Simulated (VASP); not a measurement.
# PtSO: single point with PBE

PtSO:

```xyz
3
Lattice="3.3773 0.0000 0.0000 -1.6886 2.9248 0.0000 0.0000 0.0000 4.8740" Properties=species:S:1:pos:R:3 pbc="T T T"
Pt    0.0000    1.9499   -0.0684
S     1.6886    0.9749    1.1299
O     0.0000    0.0000    3.8125
```

| Property | Result |
| --- | --- |
| Program | VASP 6.6.1 |
| Task | single point |
| Functional | PBE |
| Potentials or basis | VASP PAW PBE potentials, release 64 (Pt, S, O) |
| Cutoff | 520 eV |
| k mesh | 9 × 9 × 6 |
| Occupations | gaussian, width 0.02 eV |
| Spin | no spin polarisation |

```yaml
Pressure: -0.2 GPa
Largest_force: 0.036 eV/Å
Band_gap_on_the_k_mesh: 0.92 eV, indirect (least direct gap 1.50 eV)
```

Forces on the atoms (eV/Å):
```
Pt   0.000  0.000  0.036
S    0.000  0.000 -0.026
O    0.000  0.000 -0.010
```

Levels at points of the mesh, in eV from the valence-band top:
| k point | band 8 | band 9 | band 10 | band 11 | band 12 | band 13 | band 14 | band 15 |
| --- | --- | --- | --- | --- | --- | --- | --- | --- |
| (0.00, 0.00, 0.00) | -1.17 | -1.17 | -0.85 | -0.49 | 3.01 | 3.01 | 4.45 | 7.06 |
| (0.00, 0.00, 0.50) | -2.38 | -1.28 | -1.28 | -0.44 | 3.21 | 3.21 | 6.84 | 7.38 |

Run time: 49 s on 1 thread of Intel(R) Xeon(R) Platinum 8259CL CPU @ 2.50GHz (Skylake/Cascade Lake) (shared host), peak memory 0.21 GiB.

Caveat: spin-orbit coupling is left out, which moves the levels of the heavy elements. A k mesh can miss the band edges.
